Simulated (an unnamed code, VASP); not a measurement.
One calculation of Zn24S23, two programs

```xyz
47
Lattice="-7.6881 0.0000 -6.3046 3.8441 6.6581 -6.3046 3.8441 -6.6581 -6.3046" Properties=species:S:1:pos:R:3 pbc="T T T"
Zn   -1.9220   -1.1097  -12.6076
Zn   -1.9220   -1.1097   -6.3030
Zn    0.0000   -4.4387  -12.6076
Zn    1.9220   -1.1097   -6.3030
Zn    0.0000    2.2194  -12.6076
Zn    0.0000    2.2194   -6.3030
Zn   -3.8441   -4.4387  -12.6076
Zn   -1.9220    5.5484  -12.6076
Zn    1.9220   -1.1097  -12.6076
Zn    3.8441    2.2194  -12.6076
Zn   -3.8441    2.2194  -12.6076
Zn    5.7661   -1.1097  -12.6076
Zn    0.0000   -2.2194   -9.4553
Zn    3.8441    4.4387   -9.4553
Zn    1.9220   -5.5484   -9.4553
Zn   -3.8441   -2.2194   -9.4553
Zn    1.9220    1.1097   -9.4553
Zn   -5.7661    1.1097   -9.4553
Zn    1.9220    1.1097  -15.7599
Zn    0.0000    4.4387   -9.4553
Zn    3.8441   -2.2194   -9.4553
Zn   -1.9220    1.1097  -15.7599
Zn   -1.9220    1.1097   -9.4553
Zn    0.0000   -2.2194  -15.7599
S    -1.9220   -1.1097   -3.9421
S     0.0000   -4.4387  -10.2467
S     1.9220   -1.1097   -3.9421
S     0.0000    2.2194  -10.2467
S     0.0000    2.2194   -3.9421
S    -3.8441   -4.4387  -10.2467
S    -1.9220    5.5484  -10.2467
S     1.9220   -1.1097  -10.2467
S     3.8441    2.2194  -10.2467
S    -3.8441    2.2194  -10.2467
S     5.7661   -1.1097  -10.2467
S     0.0000   -2.2194   -7.0944
S     3.8441    4.4387   -7.0944
S     1.9220   -5.5484   -7.0944
S    -3.8441   -2.2194   -7.0944
S     1.9220    1.1097   -7.0944
S    -5.7661    1.1097   -7.0944
S     1.9220    1.1097  -13.3990
S     0.0000    4.4387   -7.0944
S     3.8441   -2.2194   -7.0944
S    -1.9220    1.1097  -13.3990
S    -1.9220    1.1097   -7.0944
S     0.0000   -2.2194  -13.3990
```

Alike in both runs: task relaxation of the atoms; functional PBE; k mesh 1 × 1 × 1; occupations gaussian, width 0.01 eV; no spin polarisation.

|  | VASP | unnamed code |
| --- | --- | --- |
| version | VASP 6.6.1 | unnamed code |
| potentials or method | VASP PAW PBE potentials, release 64 (Zn, S) | scalar-relativistic, plane waves, PAW |
| plane-wave cutoff (eV) | 450 | 420 |
| valence electrons in the cell | 426 | 426 |

```tsv
	VASP	unnamed code	unnamed code less VASP
gap on the k mesh at the Fermi level, each at its own relaxed structure (eV)	2.55	2.55	0.000
```

The k mesh is coarse, so the values compare programs but aren't converged.

How long it took:

|  | VASP | unnamed code |
| --- | --- | --- |
| wall time | not given | 33 s |
| run on | 4 cores (one MPI rank each) | 4 threads |
| processor | Intel Xeon Platinum 8259CL (Skylake/Cascade Lake) | Arm Neoverse V2 |
| launch command | `mpirun -np 4 vasp_gam > vasp.out` | `dft run input.yaml --threads 4 --pin off --max-ram 10240MiB --backend cpu --events-out ev --progress --plain --runs-dir out` |

Each time is that of a single run on a host shared with other jobs, which can slow it. The unnamed code's time covers its whole relaxation, of 5 steps. The unnamed code was a development build.
